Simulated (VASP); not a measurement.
Crystal: BeSe2.

```
Be Se
1.0
     3.42650    0.00000    0.00000
    -1.71325    2.96743    0.00000
     0.00000    0.00000    6.25695
Be Se
1 2
Cartesian
  0.0000 1.9783 3.1285
  0.0000 0.0000 4.9725
  0.0000 0.0000 1.2844
```

The cell was generated, and may not be a known phase.

- Program: VASP 6.6.1
- Task: relaxation of cell and atoms
- Functional: PBE
- Potentials or basis: VASP PAW PBE potentials, release 64 (Be, Se)
- Cutoff: 600 eV
- k mesh: 7 × 7 × 3
- Occupations: gaussian, width 0.2 eV
- Spin: no spin polarisation

At the start: pressure -6.3 GPa; volume 21.21 Å³/atom.

Task: Where does the relaxation end?

Result: Over 10 steps the energy falls by 452.8 meV/atom and the volume is 20.12 Å³/atom (-5.1 %); space group P-6m2 (No. 187, to 0.1 Å) before and after.

Step by step:
```tsv
step	energy change (eV)	largest force (eV/Å)	pressure (GPa)	volume (Å³)
1	0.0000	2.3445	-6.29	63.62
2	-0.7256	2.0932	-0.14	56.22
3	-0.8998	0.9653	11.76	49.75
4	-0.9197	1.3719	7.85	51.34
5	-1.2711	0.3036	6.08	54.92
6	-1.2718	0.4287	6.18	55.13
7	-1.3221	0.5732	-2.87	62.37
8	-1.3526	0.2336	0.11	59.43
9	-1.3573	0.1298	0.02	59.95
10	-1.3584	0.0496	-0.01	60.35
```

Final structure:
```
Be Se
1.0
     3.52747    0.00000    0.00000
    -1.76373    3.05487    0.00000
     0.00000    0.00000    5.60007
Be Se
1 2
Direct
  0.33333 0.66667 0.50000
  0.00000 0.00000 0.73380
  0.00000 0.00000 0.26620
```

Caveat: the relaxation stopped at a loose force limit of 0.08 eV/Å, so its end isn't a converged minimum.

The PBE cell relaxation behind this (3 atoms in its input) took 4.1 min of wall time on one MPI rank of Intel Xeon 8481C. Launch command: `mpirun -np 1 vasp_std > vasp.out`. The host was shared with other jobs, which can slow a run.
